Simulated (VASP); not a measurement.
Wanted: the native input for a VASP 6.6.1 run.

```yaml
Task: relaxation of cell and atoms
Functional: PBE
Potentials_or_basis: VASP PAW PBE potentials, release 64 (Nb_sv, H)
Cutoff: 600 eV
k_mesh: 2 × 6 × 6
Occupations: gaussian, width 0.1 eV
Spin: no spin polarisation
Dipole_correction: no
Further_INCAR_settings: ALGO = Normal; EDIFF = 1e-06; IBRION = 2; EDIFFG = -0.04; NSW = 90; ISIF = 3
```

The structure of NbH lies in POSCAR:

```
NbH
1.0
    8.4423627667      0.0000000000      0.0000000000
    0.0000000000      2.9515923466      0.0000000000
    0.0000000000      0.0000000000      3.4772183809
Nb H
4 4
Direct
    0.1210000000      0.2500000000      0.1060000000
    0.8790000000      0.7500000000      0.8940000000
    0.3790000000      0.7500000000      0.6060000000
    0.6210000000      0.2500000000      0.3940000000
    0.8520000000      0.2500000000      0.5030000000
    0.1480000000      0.7500000000      0.4970000000
    0.6480000000      0.7500000000      0.0030000000
    0.3520000000      0.2500000000      0.9970000000
```

One way to write it, as run:

INCAR

```
PREC = Accurate ; ENCUT = 600
EDIFF = 1E-6 ; ISMEAR = 0
SIGMA = 0.1 ; LREAL = False
LASPH = True ; NELM = 60
ALGO = Normal ; ISIF = 3
LWAVE = False ; LCHARG = False
GGA = PE ; IBRION = 2
NSW = 90 ; EDIFFG = -0.04
```

KPOINTS

```
regular mesh
0
Gamma
  2 6 6
```

Potentials or basis: VASP PAW PBE potentials, release 64 (Nb_sv, H).

Launch:

```console
$ cat potpaw_PBE.64/Nb_sv/POTCAR potpaw_PBE.64/H/POTCAR > POTCAR
$ mpirun -np 1 vasp_std > vasp.out
```

It gave:

```json
{
 "Relaxed volume": "10.39 Å³/atom",
 "Relaxed cell": "a = 6.930 Å, b = 3.455 Å, c = 3.472 Å, α = 90.00°, β = 90.00°, γ = 90.00°",
 "Space group after relaxing (to 0.1 Å)": "Pnma (No. 62)",
 "Energy gained by relaxing": "457.0 meV/atom",
 "Ionic steps": "35",
 "Pressure after relaxing": "-0.1 GPa",
 "Largest force after relaxing": "0.020 eV/Å",
 "Band gap on the k mesh": "zero (bands 28 and 29 overlap by 0.53 eV)"
}
```

Caveat: the k points lie up to 0.45 Å⁻¹ apart in the final cell, too coarse for converged energies and pressures of a metal; a cell axis changed by over 15 % at a fixed basis, so the end point is rough.

Wall time 26 min on 1 thread of AMD EPYC 9R45 96-Core Processor (Zen 5), with other jobs on the host, peak memory 0.24 GiB.
